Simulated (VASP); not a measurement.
Set up this calculation in VASP 6.6.1, as the native input.

| Item | Value |
| --- | --- |
| Task | single point |
| Functional | PBE |
| Potentials or basis | VASP PAW PBE potentials, release 64 (Mg, F) |
| Cutoff | 600 eV |
| k mesh | 6 × 6 × 9 |
| Occupations | fermi-dirac, width 0.05 eV |
| Spin | no spin polarisation |
| Dipole correction | no |
| Further INCAR settings | ALGO = Normal; EDIFF = 1e-06; NBANDS = 25 |

The structure of MgF2 lies in POSCAR:

```
MgF2
1.0
    4.6250000000      0.0000000000      0.0000000000
    0.0000000000      4.6250000000      0.0000000000
    0.0000000000      0.0000000000      3.0520000000
Mg F
2 4
Direct
    0.4994910000      0.4985560000      0.4925730000
   -0.0028540000     -0.0062610000     -0.0127030000
    0.8048910000      0.1985220000      0.5040820000
    0.6980190000      0.6804440000     -0.0058140000
    0.2001710000      0.7943200000      0.4948130000
    0.3048420000      0.3036370000      0.0056820000
```

This cell differs from its parent crystal: atoms moved at random.

These files were run (other wordings do the same):

INCAR

```
PREC = Accurate
ENCUT = 600
EDIFF = 1E-6
ISMEAR = -1
SIGMA = 0.05
LREAL = False
LASPH = True
NELM = 120
ALGO = Normal
ISIF = 2
LWAVE = False
LCHARG = False
GGA = PE
NBANDS = 25
GGA_COMPAT = False
```

KPOINTS

```
Automatic mesh
0
Gamma
  6 6 9
```

Potentials or basis: VASP PAW PBE potentials, release 64 (Mg, F).

Command:

```console
$ cat potpaw_PBE.64/Mg/POTCAR potpaw_PBE.64/F/POTCAR > POTCAR
$ mpirun -np 1 vasp_std > vasp.out
```

It gave:

```json
{
  "Pressure": "3.8 GPa",
  "Largest force": "0.652 eV/Å",
  "Band gap on the k mesh": "7.07 eV"
}
```

Caveat: the cell differs from its parent crystal (atoms moved at random); the cell stands under pressure.

It took 4.9 min on 1 thread of Intel(R) Xeon(R) Platinum 8375C CPU @ 2.90GHz (Ice Lake), with other jobs on the host, peak memory 0.37 GiB.
